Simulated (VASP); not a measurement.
# S (P6_3/mmc) in VASP: a series of runs, part 2 of 2

VASP 6.6.1. The steps go on from the part before.

**4. Single point, PBEsol**

This run uses another cell than the first one, of 10.88 Å³/atom.

INCAR reads:

```
SYSTEM = S
PREC = Accurate
ENCUT = 500
EDIFF = 1E-6
ISMEAR = -1
SIGMA = 0.05
LREAL = .FALSE.
LASPH = .TRUE.
NELM = 120
ALGO = Normal
ISIF = 2
LWAVE = .FALSE.
LCHARG = .FALSE.
GGA = PS
NBANDS = 13
GGA_COMPAT = .FALSE.
```

KPOINTS reads:

```
regular mesh
0
G
  15 15 8
  0 0 0
```

POSCAR reads:

```
S
1.0
    2.7460678605      0.0000000000      0.0000000000
   -1.3730339302      2.3781645277      0.0000000000
    0.0000000000      0.0000000000      3.3318634043
S
2
Direct
    0.3333333333      0.6666666667      0.2500000000
    0.6666666667      0.3333333333      0.7500000000
```

Potentials or basis: VASP PAW PBE potentials, release 64 (S).

Command:

```
$ cat potpaw_PBE.64/S/POTCAR > POTCAR
$ mpirun -np 1 vasp_std > vasp.out
```

OUTCAR:

```text
SYSTEM = S
   PREC = Accurate
   ENCUT = 500
   EDIFF = 1E-6
   ISMEAR = -1
   LREAL = .FALSE.
   LASPH = .TRUE.
   NELM = 120
   ISIF = 2
   GGA = PS

 ion  position               nearest neighbor table
   1  0.333  0.667  0.250-   2 2.30   2 2.30   2 2.30   2 2.30   2 2.30   2 2.30
   2  0.667  0.333  0.750-   1 2.30   1 2.30   1 2.30   1 2.30   1 2.30   1 2.30

  LATTYP: Found a hexagonal cell.
 ALAT       =     2.7460678605
 C/A-ratio  =     1.2133215833

  Lattice vectors:

 A1 = (   2.7460678605,   0.0000000000,   0.0000000000)
 A2 = (  -1.3730339302,   2.3781645277,   0.0000000000)
 A3 = (   0.0000000000,   0.0000000000,   3.3318634043)

Analysis of symmetry for initial positions (statically):
=====================================================================
 Subroutine PRICEL returns:
 Original cell was already a primitive cell.

 Routine SETGRP: Setting up the symmetry group for a
 hexagonal supercell.

 Subroutine GETGRP returns: Found 24 space group operations
 (whereof 12 operations were pure point group operations)
 out of a pool of 24 trial point group operations.

The static configuration has the point symmetry D_3d.
 The point group associated with its full space group is D_6h.

Analysis of symmetry for dynamics (positions and initial velocities):
=====================================================================
 Subroutine PRICEL returns:
 Original cell was already a primitive cell.

 Routine SETGRP: Setting up the symmetry group for a
 hexagonal supercell.

 Subroutine GETGRP returns: Found 24 space group operations
 (whereof 12 operations were pure point group operations)
 out of a pool of 24 trial point group operations.

The dynamic configuration has the point symmetry D_3d.
 The point group associated with its full space group is D_6h.

 Subroutine INISYM returns: Found 24 space group operations
 (whereof 12 operations are pure point group operations),
 and found     1 'primitive' translations

----------------------------------------------------------------------------------------

                                     Primitive cell

  volume of cell :      21.7591

  direct lattice vectors                    reciprocal lattice vectors
     2.746067861  0.000000000  0.000000000     0.364157060  0.210246177  0.000000000
    -1.373033930  2.378164528  0.000000000     0.000000000  0.420492354  0.000000000
     0.000000000  0.000000000  3.331863404     0.000000000  0.000000000  0.300132352

  length of vectors
     2.746067861  2.746067860  3.331863404     0.420492354  0.420492354  0.300132352

  position of ions in fractional coordinates (direct lattice)
     0.333333333  0.666666667  0.250000000
     0.666666667  0.333333333  0.750000000

  ion indices of the primitive-cell ions
   primitive index   ion index
                 1           1
                 2           2

----------------------------------------------------------------------------------------

 KPOINTS: regular mesh

Automatic generation of k-mesh.
 Grid dimensions read from file:
 generate k-points for:   15   15    8

 Generating k-lattice:

  Cartesian coordinates                     Fractional coordinates (reciprocal lattice)
     0.024277137  0.014016412  0.000000000     0.066666667  0.000000000  0.000000000
     0.000000000  0.028032824  0.000000000     0.000000000  0.066666667  0.000000000
     0.000000000  0.000000000  0.037516544     0.000000000  0.000000000  0.125000000

  Length of vectors
     0.028032824  0.028032824  0.037516544

  Shift w.r.t. Gamma in fractional coordinates (k-lattice)
     0.000000000  0.000000000  0.000000000

 Subroutine IBZKPT returns following result:
 ===========================================

 Found    135 irreducible k-points:

 Following reciprocal coordinates:
            Coordinates               Weight
  0.000000  0.000000  0.000000      1.000000
  0.066667 -0.000000  0.000000      6.000000
  0.133333  0.000000  0.000000      6.000000
  0.200000 -0.000000  0.000000      6.000000
  0.266667  0.000000  0.000000      6.000000
  0.333333 -0.000000  0.000000      6.000000
[... 16 lines left out ...]
  0.333333  0.200000  0.000000     12.000000
  0.400000  0.200000  0.000000      6.000000
 [... further k-points ...]
   k-points           NKPTS =    135   k-points in BZ     NKDIM =    135   number of bands    NBANDS=     13
   number of dos      NEDOS =    301   number of ions     NIONS =      2
   total plane-waves  NPLWV =   9600
   dimension x,y,z NGX =    20 NGY =   20 NGZ =   24
   dimension x,y,z NGXF=    40 NGYF=   40 NGZF=   48
   ions per type =               2
   NGX,Y,Z   is equivalent  to a cutoff of  12.11, 12.11, 11.97 a.u.
   NGXF,Y,Z  is equivalent  to a cutoff of  24.22, 24.22, 23.95 a.u.
 SYSTEM =  S
   PREC   = accura    normal or accurate (medium, high low for compatibility)
   ISTART =      0    job   : 0-new  1-cont  2-samecut
   ICHARG =      2    charge: 1-file 2-atom 10-const
   ISPIN  =      1    spin polarized calculation?
   LNONCOLLINEAR =      F non collinear calculations
   LSORBIT =      F    spin-orbit coupling
   LASPH  =      T    aspherical Exc in radial PAW
   ENCUT  =  500.0 eV  36.75 Ry    6.06 a.u.   5.01  5.01  6.07*2*pi/ulx,y,z
   NELM   =    120;   NELMIN=  2; NELMDL= -5     # of ELM steps
   EDIFF  = 0.1E-05   stopping-criterion for ELM
   LREAL  =      F    real-space projection
   EDIFFG = 0.1E-04   stopping-criterion for IOM
   NSW    =      0    number of steps for IOM
   IBRION =     -1    ionic relax: 0-MD 1-quasi-New 2-CG
   NFREE  =      0    steps in history (QN), initial steepest desc. (CG)
   ISIF   =      2    stress and relaxation
   ISYM   =      2    0-nonsym 1-usesym 2-fastsym
   POTIM  = 0.5000    time-step for ionic-motion
   TEBEG  =    0.0;   TEEND  =   0.0 temperature during run
   PSTRESS=    0.0 pullay stress
   NELECT =      12.0000    total number of electrons
   NUPDOWN=      -1.0000    fix difference up-down
   EMIN   =  10.00;   EMAX   =-10.00  energy-range for DOS
   EFERMI =   0.00;   METHOD = LEGACY
   ISMEAR =    -1;   SIGMA  =   0.05  broadening in eV -4-tet -1-fermi 0-gaus
   EFERMI_NEDOS =   21; number of points for ismear=-14 and -15
   IALGO  =     38    algorithm
   IMIX   =      4    mixing-type and parameters
     AMIX     =   0.40;   BMIX     =  1.00
     AMIX_MAG =   1.60;   BMIX_MAG =  1.00
  volume/ion in A,a.u.               =      10.88        73.42
  Fermi-wavevector in a.u.,A,eV,Ry     =   1.342523  2.537001 24.522712  1.802369
  Thomas-Fermi vector in A             =   2.470670
   LORBIT       =      0    0 simple, 1 ext, 2 COOP (PROOUT), +10 PAW based schemes
   GGA     = PS    functional components
   LHFCALC =     F    Hartree Fock is set to
   AEXX    =    0.0000 exact exchange contribution
   IVDW    =     0    specifies the selected vdW correction
   LEPSILON=     F    determine dielectric tensor
   LRPA    =     F    only Hartree local field effects (RPA)
 non-spin polarized calculation
  energy-cutoff  :      500.00
  volume of cell :       21.76
 maximum number of plane-waves:       565
 NGX is ok and might be reduce to    20

 number of electron      12.0000002 magnetization

 Free energy of the ion-electron system (eV)
  ---------------------------------------------------
  ext. energy  EPLUGINS =         0.00000000
  ---------------------------------------------------
  free energy    TOTEN  =        -5.97080739 eV

  energy without entropy =       -5.96444974  energy(sigma->0) =       -5.96762856

 E-fermi :  14.3342     XC(G=0): -13.0343

 val. band max:       14.3136818193   @ k =   0.2000   0.2000   0.0000
 cond. band min:      14.3342957495   @ k =   0.4667  -0.0000   0.1250
 fundamental gap:      0.0206139302
 Fermi energy:        14.3341500092

 k-point     1 :       0.0000    0.0000    0.0000
  band No.  band energies     occupation
      1      -7.7872      2.00000
      2       4.1499      2.00000
      3       4.5542      2.00000
      4      12.4899      2.00000
      5      12.4899      2.00000
      6      16.4207      0.00000
      7      16.4207      0.00000
      8      18.5828      0.00000
      9      21.6964      0.00000
     10      25.1891      0.00000
     11      25.5933      0.00000
     12      25.5933      0.00000
     13      26.4753      0.00000
[... 353 lines left out ...]
 k-point    24 :       0.4000    0.2000    0.0000
  band No.  band energies     occupation
      1      -2.3007      2.00000
      2      -0.4047      2.00000
      3       4.9543      2.00000
      4       9.0020      2.00000
      5      10.9246      2.00000
      6      11.2020      2.00000
      7      12.1704      2.00000
      8      15.7938      0.00000
      9      18.9007      0.00000
     10      20.0095      0.00000
     11      27.7058      0.00000
     12      28.0540      0.00000
     13      30.8343      0.00000

 [... further k-points ...]
[... 5 lines left out ...]
  --------------------------------------------------------------------------------------
  -------------------------------------------------------------------------------------
  Total        8.8726826      8.8726826      8.9410706      0.0000000      0.0000000      0.0000000
  in kB      653.3188306    653.3188306    658.3544177      0.0000000      0.0000000      0.0000000
  external PRESSURE =     654.9973596 kB  Pullay stress =       0.0000000 kB

 VOLUME and BASIS-vectors are now :
 -----------------------------------------------------------------------------
  energy-cutoff  :      500.00
  volume of cell :       21.76
      direct lattice vectors                 reciprocal lattice vectors
     2.746067861  0.000000000  0.000000000     0.364157060  0.210246177  0.000000000
    -1.373033930  2.378164528  0.000000000     0.000000000  0.420492354  0.000000000
     0.000000000  0.000000000  3.331863404     0.000000000  0.000000000  0.300132352

 POSITION                                       TOTAL-FORCE (eV/Angst)
 -----------------------------------------------------------------------------------
     -0.00000      1.58544      0.83297         0.000000     -0.000000      0.000000
      1.37303      0.79272      2.49890        -0.000000      0.000000      0.000000
 -----------------------------------------------------------------------------------
    total drift:                                0.000000     -0.000000      0.000000

  FREE ENERGIE OF THE ION-ELECTRON SYSTEM (eV)
  ---------------------------------------------------
  free  energy   TOTEN  =        -5.9708073898 eV

  energy  without entropy=       -5.9644497353  energy(sigma->0) =       -5.96762856
```

stdout:

```text
POSCAR found type information on POSCAR S
 POSCAR found :  1 types and       2 ions
 scaLAPACK will be used
 -----------------------------------------------------------------------------
|                                                                             |
|                                                                             |
|     You enforced a specific xc type in the INCAR file but a different       |
|     I HOPE YOU KNOW WHAT YOU ARE DOING!                                     |
|                                                                             |
 -----------------------------------------------------------------------------

 LDA part: xc-table for (Slater+PW92), standard interpolation
 POSCAR, INCAR and KPOINTS ok, starting setup
 FFT: planning ... GRIDC
 FFT: planning ... GRID_SOFT
 FFT: planning ... GRID
 WAVECAR not read
 entering main loop
```

Run time: 23 s. Hardware: 1 thread of Intel Xeon 8481C, shared host; peak memory 0.14 GiB.

Results:

```
Free energy            : -5.9708 eV
Pressure               : 65.5 GPa
Band gap on the k mesh : zero (bands 6 and 7 overlap by 4.67 eV)
```

Caveat: the cell stands under pressure; the PAW data sets were made with another functional, which shifts forces and pressure a little.

**5. The runs side by side**

| cell | gap on the mesh (eV) | pressure (GPa) |
| --- | --- | --- |
| a = 2.910, b = 2.910, c = 3.404 Å, angles 90.0, 90.0, 120.0°, 2 atoms | none | 32.1 |
| a = 2.271, b = 2.271, c = 3.081 Å, angles 90.0, 90.0, 120.0°, 2 atoms | none | 328.7 |
| a = 2.746, b = 2.746, c = 3.332 Å, angles 90.0, 90.0, 120.0°, 2 atoms | none | 65.5 |

Alike in all rows: task single point; level PBEsol; potentials or basis VASP PAW PBE potentials, release 64 (S); no spin polarisation; k mesh 15 × 15 × 8; cutoff (eV) 500; smearing fermi-dirac 0.05 eV.

Caveats: the cell stands under pressure; the PAW data sets were made with another functional, which shifts forces and pressure a little.

Absolute energies hang on the potentials; compare differences alone.

The gap in the log of VASP goes by the Fermi energy; the results here count the filled bands.